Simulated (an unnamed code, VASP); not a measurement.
**KLa: VASP beside the unnamed code**

Contents of INCAR:

```
PREC = Accurate ; ENCUT = 520
EDIFF = 1E-8 ; ISMEAR = -1
SIGMA = 0.05 ; LREAL = False
LASPH = True ; NELM = 80
ALGO = Normal ; ISIF = 2
LWAVE = False ; LCHARG = False
GGA = PE ; LEFG = True
NBANDS = 17
```

Contents of KPOINTS:

```
regular mesh
0
Gamma
  11 11 11
```

File POSCAR:

```
KLa
1.0
    1.8935674168     -1.0932516578      7.4291209337
    0.0000000000      2.1865033157      7.4291209337
   -1.8935674168     -1.0932516578      7.4291209337
K La
1 1
Direct
    0.0000000000      0.0000000000      0.0000000000
    0.5000000000      0.5000000000      0.5000000000
```

Input for the unnamed code:

```yaml
crystal:
  lattice:
    - [1.8935674168, -1.0932516578, 7.4291209337]
    - [0.0, 2.1865033157, 7.4291209337]
    - [-1.8935674168, -1.0932516578, 7.4291209337]
  atoms:
    - { symbol: K, position: [0.0, 0.0, 0.0] }
    - { symbol: La, position: [0.5, 0.5, 0.5] }
kpoints:
  mp_grid: { grid: [11, 11, 11] }
  band_path:
    path:
      - [0.0, 0.0, 0.0]
      - [0.5, 0.5, 0.5]
      - [0.8188964258, 0.1811035742, 0.5]
      - [0.5, -0.1811035742, 0.1811035742]
      - [0.5, 0.0, 0.0]
      - [0.0, 0.0, 0.0]
      - [0.3405517871, -0.3405517871, 0.0]
      - [0.6594482129, 0.0, 0.3405517871]
      - [0.5, 0.0, 0.5]
    npoints: 14
scf:
  occupations: { method: fermi_dirac, width: 0.05 }
hamiltonian:
  xc: pbe
  pseudopotentials: { kind: paw }
output:
  forces: true
  stress: true
  eigenvalues: true
  efg: { contact_densities: true }
  populations: true
  bader: true
  dos: { projected: true, de: 0.2, e_range: [-14, 8] }
  write_density: true
  write_potential: true
  elf: true
  volumetric_format: npy
```

Alike in both runs: task electric field gradients; functional PBE; k mesh 11 × 11 × 11; occupations fermi-dirac, width 0.05 eV; no spin polarisation.

```csv
,VASP,unnamed code
version,VASP 6.6.1,unnamed code
potentials or method,"VASP PAW PBE potentials, release 64 (K_sv, La)","PAW with the unnamed code's default frozen-core files, scalar-relativistic"
plane-wave cutoff (eV),520,420
valence electrons in the cell,20,20
```

```tsv
	VASP	unnamed code	unnamed code less VASP
pressure (GPa)	0.0	0.0	0.00
size of Vzz on the site where it differs most (V/Å²)	55.5	50.5	-4.99
```

Neither program's run includes spin-orbit coupling.

Time and hardware:

|  | VASP | unnamed code |
| --- | --- | --- |
| wall time | not given | 29 s |
| run on | 1 core | 1 thread |
| processor | AMD EPYC 9R45 (Zen 5) | AMD EPYC 7R43 (Zen 3) |
| launch command | `mpirun -np 1 vasp_std > vasp.out` | `dft run input.yaml --threads 1 --pin off --max-ram 2048MiB --backend cpu --events-out ev --progress --plain --runs-dir out` |

Each time is that of a single run on a host shared with other jobs, which can slow it. A time includes anything else that the run computed. The unnamed code was a development build. These times show the scale of the cost.
